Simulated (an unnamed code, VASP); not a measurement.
**Li3F2 in VASP and in the unnamed code**

INCAR

```
PREC = Accurate
ENCUT = 600
EDIFF = 1E-6
ISMEAR = 0
SIGMA = 0.1
LREAL = F
LASPH = T
NELM = 100
ALGO = Normal
ISIF = 3
LWAVE = F
LCHARG = F
GGA = PE
IBRION = 2
NSW = 100
EDIFFG = -0.01
```

Contents of KPOINTS:

```
Automatic mesh
0
Gamma
  12 12 12
```

File POSCAR:

```
Li3F2
1.0
    0.0000000000      6.3434025723      2.3720719107
    1.9282398670      0.0000000000      2.3720719107
    1.9282398670      6.3434025723      0.0000000000
Li F
3 2
Direct
    0.0152968399      0.0152968399      0.9847031601
    0.2772257195      0.6276439040      0.3723560960
    0.6276439040      0.2772257195      0.7227742805
    0.8689448199      0.2109052828      0.7890947172
    0.2109052828      0.8689448199      0.1310551801
```

Input for the unnamed code:

```yaml
crystal:
  lattice:
    - [0.0, 6.3434025723, 2.3720719107]
    - [1.928239867, 0.0, 2.3720719107]
    - [1.928239867, 6.3434025723, 0.0]
  atoms:
    - { symbol: Li, position: [0.0152968399, 0.0152968399, 0.9847031601] }
    - { symbol: Li, position: [0.2772257195, 0.627643904, 0.372356096] }
    - { symbol: Li, position: [0.627643904, 0.2772257195, 0.7227742805] }
    - { symbol: F, position: [0.8689448199, 0.2109052828, 0.7890947172] }
    - { symbol: F, position: [0.2109052828, 0.8689448199, 0.1310551801] }
basis:
  ecutwfc: 420
kpoints:
  mp_grid: { grid: [12, 12, 12] }
hamiltonian:
  xc: pbe
scf:
  occupations: { method: gaussian, width: 0.1 }
output:
  forces: true
  stress: true
  eigenvalues: true
relax:
  adjacent_minimum: "off"
  f_tol: 0.01
  max_steps: 80
  cell: { stress_tol: 0.05 }
```

Alike in both runs: task relaxation of cell and atoms; functional PBE; k mesh 12 × 12 × 12; occupations gaussian, width 0.1 eV; no spin polarisation.

|  | VASP | unnamed code |
| --- | --- | --- |
| version | VASP 6.6.1 | unnamed code |
| potentials or method | VASP PAW PBE potentials, release 64 (Li_sv, F) | scalar-relativistic, plane waves, PAW |
| plane-wave cutoff (eV) | 600 | 420 |
| valence electrons in the cell | 23 | 23 |

The unnamed code gave:

- gap on the k mesh at the Fermi level, each at its own relaxed structure (eV): none
- relaxed volume (Å³/atom): 11.18
- relaxed length of the cell vector where the two differ most in proportion (Å): 7.068

Problem. Which values does VASP return?

Solution. gap on the k mesh at the Fermi level, each at its own relaxed structure (eV): none; relaxed volume (Å³/atom): 10.95; relaxed length of the cell vector where the two differ most in proportion (Å): 6.915.

A gap of «none» marks a metal or a gap that the smearing closes.

Noted on VASP's run: the cutoff is under 1.25 times that of the potentials, so the pressure is a little rough.

Time and hardware:

|  | VASP | unnamed code |
| --- | --- | --- |
| wall time | not given | 8.9 min |
| run on | 1 core | 1 thread |
| processor | Intel Xeon 6975P-C (Granite Rapids) | Arm Neoverse V2 |
| launch command | `mpirun -np 1 vasp_std > vasp.out` | `dft run input.yaml --threads 1 --pin off --max-ram 2560MiB --backend cpu --events-out ev --progress --plain --runs-dir out` |

Each run was timed once on a shared host, so it is rough. The unnamed code's time covers its whole relaxation, of 22 steps. The unnamed code was a development build. These times show the scale of the cost.
